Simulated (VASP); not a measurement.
# YSb2 (C222) in VASP: single point with PBEsol

Aim: the single point of YSb2 with PBEsol.

All numbers are computed with VASP 6.6.1; they aren't measurements. Logs are shortened: lines on timing, memory, paths and dates and some standing lists are left out, and cuts for length are marked.

### 1 The cell of the first run

It takes space group C222 (No. 21, orthorhombic). Conventional cell: a = 3.700 Å, b = 6.694 Å, c = 7.132 Å, α = 90.00°, β = 90.00°, γ = 90.00°. Within 4.1 Å of Y (site symmetry 222) lie 8 Sb at 3.07 to 4.03 Å and 6 Y at 3.70 to 3.82 Å. Sb (site symmetry 2) has 10 Sb at 2.98 to 4.08 Å and 4 Y at 3.07 to 4.03 Å within 4.1 Å.

### 2 Single point, PBEsol (strained)

Input file INCAR:

```
ALGO = Normal
EDIFF = 1E-6
ENCUT = 520
GGA = PS
ISIF = 2
ISMEAR = 0
LASPH = True
LCHARG = False
LREAL = False
LWAVE = False
NBANDS = 18
NELM = 100
PREC = Accurate
SIGMA = 0.1
```

Input file KPOINTS:

```
k-points
0
Gamma
  14 14 6
```

Input file POSCAR:

```
YSb2
1.0
    1.8498878580     -3.3467500617      0.0000000000
    1.8498878580      3.3467500617      0.0000000000
    0.0000000000      0.0000000000      7.1322889850
Y Sb
1 2
Direct
    0.0000000000      0.0000000000      0.0000000000
    0.5000000000      0.0000000000      0.6639884907
    0.0000000000      0.5000000000      0.3360115093
```

Potentials or basis: VASP PAW PBE potentials, release 64 (Y_sv, Sb).

Command:

```
> cat potpaw_PBE.64/Y_sv/POTCAR potpaw_PBE.64/Sb/POTCAR > POTCAR
> mpirun -np 1 vasp_std > vasp.out
```

OUTCAR:

```text
EDIFF = 1E-6
   ENCUT = 520
   GGA = PS
   ISIF = 2
   ISMEAR = 0
   LASPH = True
   LREAL = False
   NELM = 100
   PREC = Accurate

 ion  position               nearest neighbor table
   1  0.000  0.000  0.000-   2 3.07   3 3.07   3 3.07   2 3.07   3 4.03   2 4.03   2 4.03   3 4.03

   2  0.500  0.000  0.664-   3 2.98   3 2.98   1 3.07   1 3.07   1 4.03   1 4.03
   3  0.000  0.500  0.336-   2 2.98   2 2.98   1 3.07   1 3.07   1 4.03   1 4.03

  LATTYP: Found a base centered orthorhombic cell.
 ALAT       =     3.6997757160
 B/A-ratio  =     1.8091637540
 C/A-ratio  =     1.9277625274

  Lattice vectors:

 A1 = (   1.8498878580,  -3.3467500617,   0.0000000000)
 A2 = (   1.8498878580,   3.3467500617,   0.0000000000)
 A3 = (   0.0000000000,   0.0000000000,   7.1322889850)

Analysis of symmetry for initial positions (statically):
=====================================================================
 Subroutine PRICEL returns:
 Original cell was already a primitive cell.

 Routine SETGRP: Setting up the symmetry group for a
 base centered orthorhombic supercell.

 Subroutine GETGRP returns: Found  4 space group operations
 (whereof  4 operations were pure point group operations)
 out of a pool of  8 trial point group operations.

The static configuration has the point symmetry D_2 .

Analysis of symmetry for dynamics (positions and initial velocities):
=====================================================================
 Subroutine PRICEL returns:
 Original cell was already a primitive cell.

 Routine SETGRP: Setting up the symmetry group for a
 base centered orthorhombic supercell.

 Subroutine GETGRP returns: Found  4 space group operations
 (whereof  4 operations were pure point group operations)
 out of a pool of  8 trial point group operations.

The dynamic configuration has the point symmetry D_2 .

 Subroutine INISYM returns: Found  4 space group operations
 (whereof  4 operations are pure point group operations),
 and found     1 'primitive' translations

----------------------------------------------------------------------------------------

                                     Primitive cell

  volume of cell :      88.3136

  direct lattice vectors                    reciprocal lattice vectors
     1.849887858 -3.346750062  0.000000000     0.270286654 -0.149398668  0.000000000
     1.849887858  3.346750062  0.000000000     0.270286654  0.149398668  0.000000000
     0.000000000  0.000000000  7.132288985     0.000000000  0.000000000  0.140207443

  length of vectors
     3.823979741  3.823979741  7.132288985     0.308828168  0.308828168  0.140207443

  position of ions in fractional coordinates (direct lattice)
     0.000000000  0.000000000  0.000000000
     0.500000000  1.000000000  0.663988491
     1.000000000  0.500000000  0.336011509

  ion indices of the primitive-cell ions
   primitive index   ion index
                 1           1
                 2           2
                 3           3

----------------------------------------------------------------------------------------

 KPOINTS: k-points

Automatic generation of k-mesh.
 Grid dimensions read from file:
 generate k-points for:   14   14    6

 Generating k-lattice:

  Cartesian coordinates                     Fractional coordinates (reciprocal lattice)
     0.019306190 -0.010671333  0.000000000     0.071428571 -0.000000000  0.000000000
     0.019306190  0.010671333  0.000000000    -0.000000000  0.071428571  0.000000000
     0.000000000  0.000000000  0.023367907     0.000000000  0.000000000  0.166666667

  Length of vectors
     0.022059155  0.022059155  0.023367907

  Shift w.r.t. Gamma in fractional coordinates (k-lattice)
     0.000000000  0.000000000  0.000000000

 Subroutine IBZKPT returns following result:
 ===========================================

 Found    228 irreducible k-points:

 Following reciprocal coordinates:
            Coordinates               Weight
  0.000000  0.000000  0.000000      1.000000
  0.071429  0.000000  0.000000      4.000000
  0.142857  0.000000  0.000000      4.000000
  0.214286  0.000000  0.000000      4.000000
  0.285714  0.000000  0.000000      4.000000
  0.357143  0.000000  0.000000      4.000000
[... 16 lines left out ...]
  0.214286  0.142857  0.000000      4.000000
  0.285714  0.142857  0.000000      4.000000
 [... further k-points ...]
   k-points           NKPTS =    228   k-points in BZ     NKDIM =    228   number of bands    NBANDS=     18
   number of dos      NEDOS =    301   number of ions     NIONS =      3
   total plane-waves  NPLWV =  42336
   dimension x,y,z NGX =    28 NGY =   28 NGZ =   54
   dimension x,y,z NGXF=    56 NGYF=   56 NGZF=  108
   ions per type =               1   2
   NGX,Y,Z   is equivalent  to a cutoff of  12.17, 12.17, 12.59 a.u.
   NGXF,Y,Z  is equivalent  to a cutoff of  24.35, 24.35, 25.17 a.u.
 SYSTEM =  unknown system
   PREC   = accura    normal or accurate (medium, high low for compatibility)
   ISTART =      0    job   : 0-new  1-cont  2-samecut
   ICHARG =      2    charge: 1-file 2-atom 10-const
   ISPIN  =      1    spin polarized calculation?
   LNONCOLLINEAR =      F non collinear calculations
   LSORBIT =      F    spin-orbit coupling
   LASPH  =      T    aspherical Exc in radial PAW
   ENCUT  =  520.0 eV  38.22 Ry    6.18 a.u.   7.11  7.11 13.26*2*pi/ulx,y,z
   NELM   =    100;   NELMIN=  2; NELMDL= -5     # of ELM steps
   EDIFF  = 0.1E-05   stopping-criterion for ELM
   LREAL  =      F    real-space projection
   EDIFFG = 0.1E-04   stopping-criterion for IOM
   NSW    =      0    number of steps for IOM
   IBRION =     -1    ionic relax: 0-MD 1-quasi-New 2-CG
   NFREE  =      0    steps in history (QN), initial steepest desc. (CG)
   ISIF   =      2    stress and relaxation
   ISYM   =      2    0-nonsym 1-usesym 2-fastsym
   POTIM  = 0.5000    time-step for ionic-motion
   TEBEG  =    0.0;   TEEND  =   0.0 temperature during run
   PSTRESS=    0.0 pullay stress
   NELECT =      21.0000    total number of electrons
   NUPDOWN=      -1.0000    fix difference up-down
   EMIN   =  10.00;   EMAX   =-10.00  energy-range for DOS
   EFERMI =   0.00;   METHOD = LEGACY
   ISMEAR =     0;   SIGMA  =   0.10  broadening in eV -4-tet -1-fermi 0-gaus
   EFERMI_NEDOS =   21; number of points for ismear=-14 and -15
   IALGO  =     38    algorithm
   IMIX   =      4    mixing-type and parameters
     AMIX     =   0.40;   BMIX     =  1.00
     AMIX_MAG =   1.60;   BMIX_MAG =  1.00
  volume/ion in A,a.u.               =      29.44       198.66
  Fermi-wavevector in a.u.,A,eV,Ry     =   1.014235  1.916627 13.995949  1.028673
  Thomas-Fermi vector in A             =   2.147451
   LORBIT       =      0    0 simple, 1 ext, 2 COOP (PROOUT), +10 PAW based schemes
   GGA     = PS    functional components
   LHFCALC =     F    Hartree Fock is set to
   AEXX    =    0.0000 exact exchange contribution
   IVDW    =     0    specifies the selected vdW correction
   LEPSILON=     F    determine dielectric tensor
   LRPA    =     F    only Hartree local field effects (RPA)
 non-spin polarized calculation
 Gauss-broadening in eV      SIGMA  =   0.10
  energy-cutoff  :      520.00
  volume of cell :       88.31
 maximum number of plane-waves:      2399
   NGX = 15   NGY = 15   NGZ = 27

 number of electron      21.0000000 magnetization

 Free energy of the ion-electron system (eV)
  ---------------------------------------------------
  ext. energy  EPLUGINS =         0.00000000
  ---------------------------------------------------
  free energy    TOTEN  =       -16.60857066 eV

  energy without entropy =      -16.59636783  energy(sigma->0) =      -16.60246925

 E-fermi :   5.8036     XC(G=0):  -9.8865

 val. band max:        5.8033278354   @ k =  -0.1429   0.0714   0.0000
 cond. band min:       5.8090574278   @ k =   0.4286   0.0000   0.3333
 fundamental gap:      0.0057295924
 Fermi energy:         5.8036450688

 k-point     1 :       0.0000    0.0000    0.0000
  band No.  band energies     occupation
      1     -36.7621      2.00000
      2     -16.8254      2.00000
      3     -16.6735      2.00000
      4     -16.6677      2.00000
      5      -5.7226      2.00000
      6      -2.7215      2.00000
[... 10 lines left out ...]
     17      11.4613      0.00000
     18      11.5408      0.00000

 k-point     2 :       0.0714    0.0000    0.0000
  band No.  band energies     occupation
      1     -36.7609      2.00000
      2     -16.8226      2.00000
      3     -16.6839      2.00000
      4     -16.6754      2.00000
      5      -5.6546      2.00000
      6      -2.6820      2.00000
[... 10 lines left out ...]
     17      10.9694      0.00000
     18      11.9604      0.00000

 k-point     3 :       0.1429    0.0000    0.0000
  band No.  band energies     occupation
      1     -36.7575      2.00000
      2     -16.8150      2.00000
      3     -16.7241      2.00000
      4     -16.6854      2.00000
      5      -5.4520      2.00000
      6      -2.5697      2.00000
[... 10 lines left out ...]
     17      10.6084      0.00000
     18      12.2734      0.00000

 k-point     4 :       0.2143    0.0000    0.0000
  band No.  band energies     occupation
      1     -36.7525      2.00000
      2     -16.8043      2.00000
      3     -16.7817      2.00000
      4     -16.6993      2.00000
      5      -5.1201      2.00000
      6      -2.4070      2.00000
[... 375 lines left out ...]
      4     -16.7070      2.00000
      5      -4.8737      2.00000
      6      -2.3286      2.00000
[... 10 lines left out ...]
     17      10.3601      0.00000
     18      12.4922      0.00000

 k-point    23 :       0.2143    0.1429    0.0000
  band No.  band energies     occupation
      1     -36.7445      2.00000
      2     -16.8681      2.00000
      3     -16.7873      2.00000
      4     -16.7259      2.00000
      5      -4.4033      2.00000
      6      -2.2235      2.00000
[... 10 lines left out ...]
     17      10.3343      0.00000
     18      12.4340      0.00000

 k-point    24 :       0.2857    0.1429    0.0000
  band No.  band energies     occupation
      1     -36.7402      2.00000
      2     -16.9099      2.00000
      3     -16.7779      2.00000
      4     -16.7451      2.00000
      5      -3.8359      2.00000
      6      -2.2546      2.00000
[... 10 lines left out ...]
     17      10.2973      0.00000
     18      11.9784      0.00000

 [... further k-points ...]

------------------------ aborting loop because EDIFF is reached ----------------------------------------

  FORCE on cell =-STRESS in cart. coord.  units (eV):
  Direction    XX          YY          ZZ          XY          YZ          ZX
  --------------------------------------------------------------------------------------
  -------------------------------------------------------------------------------------
  Total       -1.3567873     -1.8310178     -1.2755909      0.0000000      0.0000000      0.0000000
  in kB      -24.6147107    -33.2181567    -23.1416527      0.0000000      0.0000000      0.0000000
  external PRESSURE =     -26.9915067 kB  Pullay stress =       0.0000000 kB

 VOLUME and BASIS-vectors are now :
 -----------------------------------------------------------------------------
  energy-cutoff  :      520.00
  volume of cell :       88.31
      direct lattice vectors                 reciprocal lattice vectors
     1.849887858 -3.346750062  0.000000000     0.270286654 -0.149398668  0.000000000
     1.849887858  3.346750062  0.000000000     0.270286654  0.149398668  0.000000000
     0.000000000  0.000000000  7.132288985     0.000000000  0.000000000  0.140207443

 POSITION                                       TOTAL-FORCE (eV/Angst)
 -----------------------------------------------------------------------------------
      0.00000      0.00000      0.00000        -0.000000     -0.000000      0.000000
      0.92494     -1.67338      4.73576         0.000000      0.000000      0.477814
      0.92494      1.67338      2.39653        -0.000000     -0.000000     -0.477814
 -----------------------------------------------------------------------------------
    total drift:                                0.000000      0.000000     -0.000000

  FREE ENERGIE OF THE ION-ELECTRON SYSTEM (eV)
  ---------------------------------------------------
  free  energy   TOTEN  =       -16.6085706646 eV

  energy  without entropy=      -16.5963678292  energy(sigma->0) =      -16.60246925
```

Run time: 4.2 min. Hardware: 1 thread of Intel Xeon Platinum 8124M at 3.00GHz (Skylake/Cascade Lake), shared host; peak memory 0.51 GiB.

What came out:

```
Free energy            : -16.6086 eV
Pressure               : -2.7 GPa
Largest force          : 0.478 eV/Å
Band gap on the k mesh : zero (an odd number of electrons rules out a gap without spin polarisation)
```

Forces in eV/Å, atoms in the order of the input:
```
Y    0.000  0.000  0.000
Sb   0.000  0.000  0.478
Sb   0.000  0.000 -0.478
```

Stress tensor (GPa, compression positive):
```
-2.46  0.00  0.00
 0.00 -3.32  0.00
 0.00  0.00 -2.31
```

Levels at points of the mesh, in eV from the Fermi level:
```tsv
k point	band 8	band 9	band 10	band 11	band 12	band 13	band 14	band 15
(0.00, 0.00, 0.00)	0.02	1.04	1.25	1.29	1.52	1.56	2.58	3.59
(0.50, 0.00, 0.00)	-3.64	-1.71	-0.92	-0.46	0.26	2.16	2.58	3.04
(0.50, 0.50, 0.00)	-2.55	-1.99	-1.22	0.41	0.74	2.33	2.49	2.93
(0.00, 0.00, 0.50)	-2.05	0.45	1.37	1.48	1.91	1.95	2.41	3.71
(0.50, 0.00, 0.50)	-3.94	-1.18	-0.92	-0.07	1.06	1.24	2.85	3.09
(0.50, 0.50, 0.50)	-3.14	-2.88	-0.56	-0.20	0.91	2.35	3.14	4.37
```

Caveat: the cell differs from its parent crystal (strained); the PAW data sets were made with another functional, which shifts forces and pressure a little; spin-orbit coupling is left out, which moves the levels of the heavy elements; an odd number of electrons without spin polarisation forces a metal; a magnetic or distorted state may lie lower.
